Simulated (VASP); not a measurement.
Wanted: the native input for a VASP 6.6.1 run.

* Task: single point
* Functional: PBE
* Potentials or basis: VASP PAW PBE potentials, release 64 (O)
* Cutoff: 520 eV
* k mesh: 8 × 7 × 5
* Occupations: fermi-dirac, width 0.05 eV
* Spin: collinear spin, antiferromagnetic start
* Starting moments: [0.6, -0.6, -0.6, 0.6] μB
* Dipole correction: no
* Further INCAR settings: ALGO = Normal; EDIFF = 1e-06; NBANDS = 24

The structure of O lies in POSCAR:

```
O
1.0
    2.8514028533     -1.6624159400      0.0000000000
    0.4569114499     -1.6624159400      3.6470501824
   -2.8514028533     -4.9872478200      0.0000000000
O
4
Direct
    0.8826067250      0.1555740200      0.9872730850
    0.3826067250      0.1555740200      0.4872730850
    0.6173932750      0.8444259800      0.5127269150
    0.1173932750      0.8444259800      0.0127269150
```

One way to write it, as run:

INCAR

```
ALGO = Normal ; EDIFF = 1E-6
ENCUT = 520 ; GGA = PE
ISIF = 2 ; ISMEAR = -1
ISPIN = 2 ; LASPH = T
LCHARG = F ; LORBIT = 11
LREAL = F ; LWAVE = F
MAGMOM = 0.6 -0.6 -0.6 0.6 ; NBANDS = 24
NELM = 150 ; PREC = Accurate
SIGMA = 0.05
```

KPOINTS

```
k-points
0
Gamma
  8 7 5
```

Potentials or basis: VASP PAW PBE potentials, release 64 (O).

Run with:

```console
$ cat potpaw_PBE.64/O/POTCAR > POTCAR
$ mpirun -np 1 vasp_std > vasp.out
```

Results of the run:

* Pressure: 2.0 GPa
* Largest force: 0.732 eV/Å
* Band gap on the k mesh: 1.74 eV
* Net moment: 0.00 μB per cell
* Site moments: O +0.80, -0.80 (each value once) μB
* Valence electrons inside the program's atomic spheres: O 4.91

Caveat: the standard files for N, O and F lose accuracy on very short bonds; this functional lacks dispersion, which holds the molecules together, so the pressure and a relaxed volume are unreliable.

Wall time 5.7 min on 1 thread of Intel Xeon 8259CL (shared host), peak memory 0.42 GiB.
